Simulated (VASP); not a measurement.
Set up this calculation in VASP 6.6.1, as the native input.

```yaml
Task: single point
Functional: PBE
Potentials_or_basis: VASP PAW PBE potentials, release 64 (Ba_sv, Ti_sv, O)
Cutoff: 520 eV
k_mesh: 5 × 7 × 5
Occupations: fermi-dirac, width 0.1 eV
Spin: no spin polarisation
Hubbard_terms: Ti d U = 1.48 eV
Dipole_correction: no
k_mesh_for_the_DOS: 8 × 11 × 8
Occupations_for_the_DOS: tetrahedron
Further_INCAR_settings: ALGO = Normal; EDIFF = 1e-06; NBANDS = 51
```

Crystal: BaTiO3.

```
Ba Ti O
1.0
    -3.95214    0.00000   -3.98437
     0.00000   -3.95214    0.00000
    -3.95214    0.00000    3.98437
Ba Ti O
2 2 6
Direct
  0.00000 0.00000 0.00000
  0.50000 0.00000 0.50000
  0.98900 0.50000 0.51100
  0.48900 0.50000 0.01100
  0.76050 0.50000 0.73950
  0.26050 0.50000 0.23950
  0.50600 0.00000 0.99400
  0.00600 0.00000 0.49400
  0.75600 0.50000 0.24400
  0.25600 0.50000 0.74400
```

The input as run:

POSCAR

```
BaTiO3
1.0
   -3.9521350800      0.0000000000     -3.9843723000
    0.0000000000     -3.9521350800      0.0000000000
   -3.9521350800      0.0000000000      3.9843723000
Ba Ti O
2 2 6
Direct
    0.0000000000      0.0000000000      0.0000000000
    0.5000000000      0.0000000000      0.5000000000
    0.9890000000      0.5000000000      0.5110000000
    0.4890000000      0.5000000000      0.0110000000
    0.7605000000      0.5000000000      0.7395000000
    0.2605000000      0.5000000000      0.2395000000
    0.5060000000      0.0000000000      0.9940000000
    0.0060000000      0.0000000000      0.4940000000
    0.7560000000      0.5000000000      0.2440000000
    0.2560000000      0.5000000000      0.7440000000
```

INCAR.step1

```
SYSTEM = BaTiO3
PREC     = Accurate       ! precision mode
ENCUT    = 520            ! plane-wave cutoff, eV
EDIFF    = 1E-6           ! SCF threshold, eV
ISMEAR   = -1             ! smearing method
SIGMA    = 0.1            ! smearing width, eV
LREAL    = .FALSE.        ! projectors in reciprocal space
LASPH    = .TRUE.         ! aspherical terms in the spheres
NELM     = 150            ! most SCF steps
ALGO     = Normal         ! electronic algorithm
ISIF     = 2              ! what is computed and relaxed
LWAVE    = .FALSE.        ! write WAVECAR
LCHARG   = .TRUE.         ! write CHGCAR
LMAXMIX  = 4              ! l up to which the mixer works
LDAU     = .TRUE.         ! DFT+U
LDAUTYPE = 2            
LDAUL    = -1 2 -1        ! shell
LDAUU    = 0 1.48 0       ! U, eV
LDAUJ    = 0 0 0        
LDAUPRINT= 1            
GGA      = PE             ! functional
NBANDS   = 51             ! bands
```

KPOINTS.step1

```
regular mesh
0
G
  5 7 5
  0 0 0
```

INCAR.step2

```
SYSTEM = BaTiO3
PREC     = Accurate       ! precision mode
ENCUT    = 520            ! plane-wave cutoff, eV
EDIFF    = 1E-6           ! SCF threshold, eV
ISMEAR   = -5             ! smearing method
SIGMA    = 0.1            ! smearing width, eV
LREAL    = .FALSE.        ! projectors in reciprocal space
LASPH    = .TRUE.         ! aspherical terms in the spheres
NELM     = 150            ! most SCF steps
ALGO     = Normal         ! electronic algorithm
ISIF     = 2              ! what is computed and relaxed
LWAVE    = .FALSE.        ! write WAVECAR
LCHARG   = .FALSE.        ! write CHGCAR
LMAXMIX  = 4              ! l up to which the mixer works
LDAU     = .TRUE.         ! DFT+U
LDAUTYPE = 2            
LDAUL    = -1 2 -1        ! shell
LDAUU    = 0 1.48 0       ! U, eV
LDAUJ    = 0 0 0        
LDAUPRINT= 1            
GGA      = PE             ! functional
LORBIT   = 11             ! projections on sites
NBANDS   = 51             ! bands
NEDOS    = 1001           ! points of the DOS
ICHARG   = 11             ! starting density
```

KPOINTS.step2

```
regular mesh
0
G
  8 11 8
  0 0 0
```

Potentials or basis: VASP PAW PBE potentials, release 64 (Ba_sv, Ti_sv, O).

Command:

```console
$ cat potpaw_PBE.64/Ba_sv/POTCAR potpaw_PBE.64/Ti_sv/POTCAR potpaw_PBE.64/O/POTCAR > POTCAR
$ cp INCAR.step1 INCAR
$ cp KPOINTS.step1 KPOINTS
$ mpirun -np 1 vasp_std > vasp.out
$ cp INCAR.step2 INCAR
$ cp KPOINTS.step2 KPOINTS
$ mpirun -np 1 vasp_std > vasp.out
```

It gave:

| Property | Result |
| --- | --- |
| Valence electrons inside the program's atomic spheres | Ba 8.02; Ti 10.26; O 5.07, 5.06 (each value once) |

It took 11 min on 1 thread of Oxide Virtual Turin-like Processor, with other jobs on the host, peak memory 0.66 GiB.
